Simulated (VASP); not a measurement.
# Co8Si16CF2 in VASP: single point with PBE+D3(BJ)

Aim: the single point of Co8Si16CF2 with PBE+D3(BJ).

Everything below comes from runs of VASP 6.6.1. Logs are shortened: lines on timing, memory, paths and dates and some standing lists are left out, and cuts for length are marked.

## 1. The cell of the first run

The cell holds a slab with vacuum, 27 atoms: a = 7.501 Å, b = 7.501 Å, c = 23.388 Å, α = 90.00°, β = 90.00°, γ = 120.00°.

## 2. Single point, PBE+D3(BJ)

INCAR reads:

```
  PREC = Accurate
  ENCUT = 520
  EDIFF = 1E-6
  ISMEAR = 0
  SIGMA = 0.1
  LREAL = Auto
  LASPH = T
  NELM = 100
  ALGO = Normal
  ISIF = 2
  LWAVE = F
  LCHARG = T
  LDIPOL = T
  IDIPOL = 3
  DIPOL = 0.5 0.5 0.460
  GGA = PE
  IVDW = 12
  LELF = T
  LVHAR = T
  LVACPOTAV = T
  NBANDS = 96
```

KPOINTS reads:

```
Automatic mesh
0
Gamma
  3 3 1
```

POSCAR reads:

```
Co8Si16CF2
1.0
    7.5013146836      0.0000000000      0.0000000000
   -3.7506573418      6.4963290778      0.0000000000
    0.0000000000      0.0000000000     23.3879941743
Si Co C F
16 8 1 2
Direct
    0.5000000000      0.5000000000      0.3420558403
    0.5000000000      0.0000000000      0.3420558403
    0.0000000000      0.5000000000      0.3420558403
    0.0000000000      0.0000000000      0.3420558403
    0.6666666667      0.3333333333      0.4075253046
    0.6666666667      0.8333333333      0.4075253046
    0.1666666667      0.3333333333      0.4075253046
    0.1666666667      0.8333333333      0.4075253046
    0.8327402680      0.6672665002      0.4702510050
    0.8400992512      0.1694977561      0.4727732018
    0.3305153696      0.6599197118      0.4727742491
    0.3320895651      0.1679200310      0.4723664653
   -0.0093809981      0.5093882168      0.5392608556
   -0.0016716905     -0.0110534102      0.5344215477
    0.5110725776      0.5016888194      0.5344218066
    0.5004674444     -0.0004608799      0.5330315051
    0.3333333333      0.1666666667      0.3747905724
    0.3333333333      0.6666666667      0.3747905724
    0.8333333333      0.1666666667      0.3747905724
    0.8333333333      0.6666666667      0.3747905724
    0.6689601702      0.3329668882      0.5057816204
    0.6673443609      0.8326723167      0.5067629601
    0.1696507585      0.3303771492      0.5153069111
    0.1670391834      0.8310517700      0.5057814750
    0.1084126528      0.3916784867      0.5919809263
    0.2594519615      0.5289998248      0.6273134932
   -0.0288281324      0.2406527000      0.6273294870
```

Potentials or basis: VASP PAW PBE potentials, release 64 (Si, Co, C, F).

On the command line:

```console
$ cat potpaw_PBE.64/Si/POTCAR potpaw_PBE.64/Co/POTCAR potpaw_PBE.64/C/POTCAR potpaw_PBE.64/F/POTCAR > POTCAR
$ mpirun -np 1 vasp_std > vasp.out
```

OUTCAR:

```text
PREC = Accurate
   ENCUT = 520
   EDIFF = 1E-6
   ISMEAR = 0
   LREAL = Auto
   LASPH = T
   NELM = 100
   ISIF = 2
   GGA = PE
   IVDW = 12
 IVDW          = 12

 ion  position               nearest neighbor table
   1  0.500  0.500  0.342-  20 2.30  17 2.30  18 2.30   7 2.65   6 2.65   5 2.65
   2  0.500  0.000  0.342-  19 2.30  18 2.30  17 2.30   8 2.65   5 2.65   6 2.65
   3  0.000  0.500  0.342-  18 2.30  19 2.30  20 2.30   5 2.65   8 2.65   7 2.65
   4  0.000  0.000  0.342-  17 2.30  20 2.30  19 2.30   6 2.65   7 2.65   8 2.65
   5  0.667  0.333  0.408-  19 2.30  17 2.30  20 2.30  21 2.30   9 2.62  12 2.65   3 2.65   2 2.65
                             1 2.65  10 2.67
   6  0.667  0.833  0.408-  20 2.30  18 2.30  19 2.30  22 2.32   9 2.61   4 2.65   1 2.65   2 2.65
                            11 2.66  10 2.66
   7  0.167  0.333  0.408-  17 2.30  19 2.30  18 2.30  23 2.52  10 2.61  11 2.61  12 2.63   1 2.65
                             4 2.65   3 2.65
   8  0.167  0.833  0.408-  18 2.30  20 2.30  17 2.30  24 2.30   9 2.62  12 2.65   2 2.65   3 2.65
                             4 2.65  11 2.67
   9  0.833  0.667  0.470-  20 2.23  22 2.31  24 2.33  21 2.33  15 2.57  14 2.57   6 2.61  13 2.61
                             8 2.62   5 2.62
  10  0.840  0.169  0.473-  19 2.29  21 2.31  22 2.33  23 2.36   7 2.61  16 2.62  14 2.63   6 2.66
                             5 2.67  13 2.70
  11  0.331  0.660  0.473-  18 2.29  24 2.31  22 2.33  23 2.36   7 2.61  16 2.62  15 2.63   6 2.66
                             8 2.67  13 2.70
  12  0.332  0.168  0.472-  17 2.28  24 2.32  21 2.32  23 2.34  16 2.61  14 2.61  15 2.61   7 2.63
                             5 2.65   8 2.65
  13  0.991  0.509  0.539-  25 1.96  21 2.23  24 2.23  23 2.39   9 2.61  10 2.70  11 2.70
  14  0.998  0.989  0.534-  24 2.23  22 2.25  23 2.26   9 2.57  12 2.61  10 2.63
  15  0.511  0.502  0.534-  21 2.23  22 2.25  23 2.26   9 2.57  12 2.61  11 2.63
  16  0.500  1.000  0.533-  22 2.25  21 2.26  24 2.26  12 2.61  11 2.62  10 2.62
  17  0.333  0.167  0.375-  12 2.28   4 2.30   1 2.30   7 2.30   2 2.30   5 2.30   8 2.30
  18  0.333  0.667  0.375-  11 2.29   3 2.30   2 2.30   8 2.30   1 2.30   6 2.30   7 2.30
  19  0.833  0.167  0.375-  10 2.29   2 2.30   3 2.30   5 2.30   4 2.30   7 2.30   6 2.30
  20  0.833  0.667  0.375-   9 2.23   1 2.30   4 2.30   6 2.30   3 2.30   8 2.30   5 2.30
  21  0.669  0.333  0.506-  15 2.23  13 2.23  16 2.26   5 2.30  10 2.31  12 2.32   9 2.33
  22  0.667  0.833  0.507-  15 2.25  14 2.25  16 2.25   9 2.31   6 2.32  10 2.33  11 2.33
  23  0.170  0.330  0.515-  25 1.96  15 2.26  14 2.26  12 2.34  11 2.36  10 2.36  13 2.39   7 2.52

  24  0.167  0.831  0.506-  14 2.23  13 2.23  16 2.26   8 2.30  11 2.31  12 2.32   9 2.33
  25  0.108  0.392  0.592-  27 1.36  26 1.36  23 1.96  13 1.96
  26  0.259  0.529  0.627-  25 1.36
  27  0.971  0.241  0.627-  25 1.36

  LATTYP: Found a hexagonal cell.
 ALAT       =     7.5013146836
 C/A-ratio  =     3.1178526913

  Lattice vectors:

 A1 = (   7.5013146836,   0.0000000000,   0.0000000000)
 A2 = (  -3.7506573418,   6.4963290778,   0.0000000000)
 A3 = (   0.0000000000,   0.0000000000,  23.3879941743)

Analysis of symmetry for initial positions (statically):
=====================================================================
 Subroutine PRICEL returns:
 Original cell was already a primitive cell.

 Routine SETGRP: Setting up the symmetry group for a
 hexagonal supercell.

 Subroutine GETGRP returns: Found  1 space group operations
 (whereof  1 operations were pure point group operations)
 out of a pool of 24 trial point group operations.

The static configuration has the point symmetry C_1 .

Analysis of symmetry for dynamics (positions and initial velocities):
=====================================================================
 Subroutine PRICEL returns:
 Original cell was already a primitive cell.

 Routine SETGRP: Setting up the symmetry group for a
 hexagonal supercell.

 Subroutine GETGRP returns: Found  1 space group operations
 (whereof  1 operations were pure point group operations)
 out of a pool of 24 trial point group operations.

The dynamic configuration has the point symmetry C_1 .

 Subroutine INISYM returns: Found  1 space group operations
 (whereof  1 operations are pure point group operations),
 and found     1 'primitive' translations

----------------------------------------------------------------------------------------

                                     Primitive cell

  volume of cell :    1139.7205

  direct lattice vectors                    reciprocal lattice vectors
[... 78 lines left out ...]
     0.000000000  0.051311030  0.000000000     0.000000000  0.333333333  0.000000000
     0.000000000  0.000000000  0.042756980     0.000000000  0.000000000  1.000000000

  Length of vectors
     0.051311030  0.051311030  0.042756980

  Shift w.r.t. Gamma in fractional coordinates (k-lattice)
     0.000000000  0.000000000  0.000000000

 Subroutine IBZKPT returns following result:
 ===========================================

 Found      5 irreducible k-points:

 Following reciprocal coordinates:
            Coordinates               Weight
  0.000000  0.000000  0.000000      1.000000
  0.333333  0.000000  0.000000      2.000000
  0.000000  0.333333  0.000000      2.000000
 -0.333333  0.333333  0.000000      2.000000
  0.333333  0.333333  0.000000      2.000000
   k-points           NKPTS =      5   k-points in BZ     NKDIM =      5   number of bands    NBANDS=     96
   number of dos      NEDOS =    301   number of ions     NIONS =     27
   total plane-waves  NPLWV = 564480
   dimension x,y,z NGX =    56 NGY =   56 NGZ =  180
   dimension x,y,z NGXF=   112 NGYF=  112 NGZF=  360
   ions per type =              16   8   1   2
   NGX,Y,Z   is equivalent  to a cutoff of  12.41, 12.41, 12.79 a.u.
   NGXF,Y,Z  is equivalent  to a cutoff of  24.82, 24.82, 25.59 a.u.
 SYSTEM =  unknown system
   PREC   = accura    normal or accurate (medium, high low for compatibility)
   ISTART =      0    job   : 0-new  1-cont  2-samecut
   ICHARG =      2    charge: 1-file 2-atom 10-const
   ISPIN  =      1    spin polarized calculation?
   LNONCOLLINEAR =      F non collinear calculations
   LSORBIT =      F    spin-orbit coupling
   LASPH  =      T    aspherical Exc in radial PAW
   ENCUT  =  520.0 eV  38.22 Ry    6.18 a.u.  13.95 13.95 43.49*2*pi/ulx,y,z
   NELM   =    100;   NELMIN=  2; NELMDL= -5     # of ELM steps
   EDIFF  = 0.1E-05   stopping-criterion for ELM
   LREAL  =      T    real-space projection
   EDIFFG = 0.1E-04   stopping-criterion for IOM
   NSW    =      0    number of steps for IOM
   IBRION =     -1    ionic relax: 0-MD 1-quasi-New 2-CG
   NFREE  =      0    steps in history (QN), initial steepest desc. (CG)
   ISIF   =      2    stress and relaxation
   ISYM   =      2    0-nonsym 1-usesym 2-fastsym
   POTIM  = 0.5000    time-step for ionic-motion
   TEBEG  =    0.0;   TEEND  =   0.0 temperature during run
   PSTRESS=    0.0 pullay stress
   NELECT =     154.0000    total number of electrons
   NUPDOWN=      -1.0000    fix difference up-down
   EMIN   =  10.00;   EMAX   =-10.00  energy-range for DOS
   EFERMI =   0.00;   METHOD = LEGACY
   ISMEAR =     0;   SIGMA  =   0.10  broadening in eV -4-tet -1-fermi 0-gaus
   EFERMI_NEDOS =   21; number of points for ismear=-14 and -15
   IALGO  =     38    algorithm
   IMIX   =      4    mixing-type and parameters
     AMIX     =   0.40;   BMIX     =  1.00
     AMIX_MAG =   1.60;   BMIX_MAG =  1.00
  volume/ion in A,a.u.               =      42.21       284.86
  Fermi-wavevector in a.u.,A,eV,Ry     =   0.840070  1.587503  9.601877  0.705718
  Thomas-Fermi vector in A             =   1.954392
   LORBIT       =      0    0 simple, 1 ext, 2 COOP (PROOUT), +10 PAW based schemes
   GGA     = PE    functional components
   LHFCALC =     F    Hartree Fock is set to
   AEXX    =    0.0000 exact exchange contribution
   IVDW    =    12    specifies the selected vdW correction
   LEPSILON=     F    determine dielectric tensor
   LRPA    =     F    only Hartree local field effects (RPA)
 non-spin polarized calculation
 Gauss-broadening in eV      SIGMA  =   0.10
  energy-cutoff  :      520.00
  volume of cell :     1139.72
 maximum number of plane-waves:     30720
   NGX = 27   NGY = 27   NGZ = 87

 dipolmoment           0.000000      0.000000     -0.176614 electrons x Angstroem

 number of electron     154.0000010 magnetization

 dipolmoment           0.000000      0.000000      0.131246 electrons x Angstroem

 Free energy of the ion-electron system (eV)
  ---------------------------------------------------
  ext. energy  EPLUGINS =         0.00000000
  ---------------------------------------------------
  free energy    TOTEN  =      -161.97304505 eV

  energy without entropy =     -161.87975243  energy(sigma->0) =     -161.92639874

 E-fermi :  -0.8332     XC(G=0):  -4.1677

 val. band max:       -0.8478271096   @ k =   0.3333   0.3333   0.0000
 cond. band min:      -0.8172184364   @ k =  -0.3333   0.3333   0.0000
 fundamental gap:      0.0306086733
 Fermi energy:        -0.8332346877

 k-point     1 :       0.0000    0.0000    0.0000
  band No.  band energies     occupation
      1     -27.9489      2.00000
      2     -26.3757      2.00000
      3     -13.5944      2.00000
      4     -13.0102      2.00000
      5     -11.4506      2.00000
      6     -10.6213      2.00000
[... 449 lines left out ...]
     88       1.8508      0.00000
     89       2.0296      0.00000
 [bands above 89 left out]

------------------------ aborting loop because EDIFF is reached ----------------------------------------

 Edisp (eV)   -7.47068

 E8    (eV) :    -3.2729

  FORCE on cell =-STRESS in cart. coord.  units (eV):
  Direction    XX          YY          ZZ          XY          YZ          ZX
  --------------------------------------------------------------------------------------
  -------------------------------------------------------------------------------------
  Total      -4.91433    -5.93197    -0.75329    -0.88013     0.02637    -0.05098
  in kB      -6.90838    -8.33894    -1.05895    -1.23726     0.03706    -0.07167
  external pressure =       -5.44 kB  Pullay stress =        0.00 kB

 VOLUME and BASIS-vectors are now :
 -----------------------------------------------------------------------------
  energy-cutoff  :      520.00
  volume of cell :     1139.72
      direct lattice vectors                 reciprocal lattice vectors
     7.501314684  0.000000000  0.000000000     0.133309965  0.076966544  0.000000000
    -3.750657342  6.496329078  0.000000000     0.000000000  0.153933089  0.000000000
     0.000000000  0.000000000 23.387994174     0.000000000  0.000000000  0.042756980

 POSITION                                       TOTAL-FORCE (eV/Angst)
 -----------------------------------------------------------------------------------
      1.87533      3.24816      8.00000         0.025910      0.005359      0.438902
      3.75066      0.00000      8.00000         0.014738     -0.008482      0.440290
     -1.87533      3.24816      8.00000        -0.005365      0.003144      0.417412
      0.00000      0.00000      8.00000         0.008340     -0.025081      0.438921
      3.75066      2.16544      9.53120        -0.052302     -0.133879      0.006588
      1.87533      5.41361      9.53120        -0.130216      0.075267      0.124981
[... 19 lines left out ...]
     -0.03787      3.43656     14.67160         0.181558      0.247864      0.219010
      6.38246      1.56336     14.67198        -0.124856     -0.281945      0.219594
 -----------------------------------------------------------------------------------
    total drift:                               -0.003182      0.001404      0.017108

  FREE ENERGIE OF THE ION-ELECTRON SYSTEM (eV)
  ---------------------------------------------------
  free  energy   TOTEN  =      -169.4437206023 eV

  energy  without entropy=     -169.3504279873  energy(sigma->0) =     -169.39707429

 vacuum level on the upper side and lower side of the slab         4.549         4.061
```

Wall time 68 min (1 thread of Intel Xeon 8259CL, shared host); peak memory 1.3 GiB.

What came out:

```yaml
Free_energy: -169.4437 eV
Largest_force: 0.822 eV/Å
Band_gap_on_the_k_mesh: zero (bands 77 and 78 overlap by 0.12 eV)
Dispersion_energy_per_atom: -0.277 eV
```

Forces in eV/Å, atoms in the order of the input:
```
Si   0.026  0.005  0.439
Si   0.015 -0.008  0.440
Si  -0.005  0.003  0.417
Si   0.008 -0.025  0.439
Si  -0.052 -0.134  0.007
Si  -0.130  0.075  0.125
Si   0.042 -0.024  0.316
Si   0.090  0.112  0.007
Si  -0.001  0.000  0.007
Si   0.004  0.004  0.013
Si  -0.001 -0.005  0.013
Si  -0.006  0.003  0.013
Si   0.024 -0.014  0.004
Si   0.001  0.009  0.000
Si  -0.007 -0.006  0.000
Si  -0.003  0.002  0.000
Co  -0.096  0.055 -0.582
Co  -0.062 -0.138 -0.403
Co   0.088  0.123 -0.403
Co   0.081 -0.047 -0.817
Co   0.003 -0.003  0.001
Co  -0.002  0.001 -0.007
Co   0.000  0.000 -0.010
Co   0.004 -0.002  0.001
C   -0.078  0.045 -0.458
F    0.182  0.248  0.219
F   -0.125 -0.282  0.220
```

Levels at points of the mesh, in eV from the Fermi level:
```
           k point  band 73  band 74  band 75  band 76  band 77  band 78  band 79  band 80  band 81  band 82
(0.00, 0.00, 0.00)    -0.90    -0.59    -0.56    -0.37     0.10     0.70     0.89     0.98     1.04     1.24
```

Caveat: the run has no spin polarisation. With open d or f shells a metallic result of PBE can be an artefact of self-interaction; +U or a hybrid may open a gap.
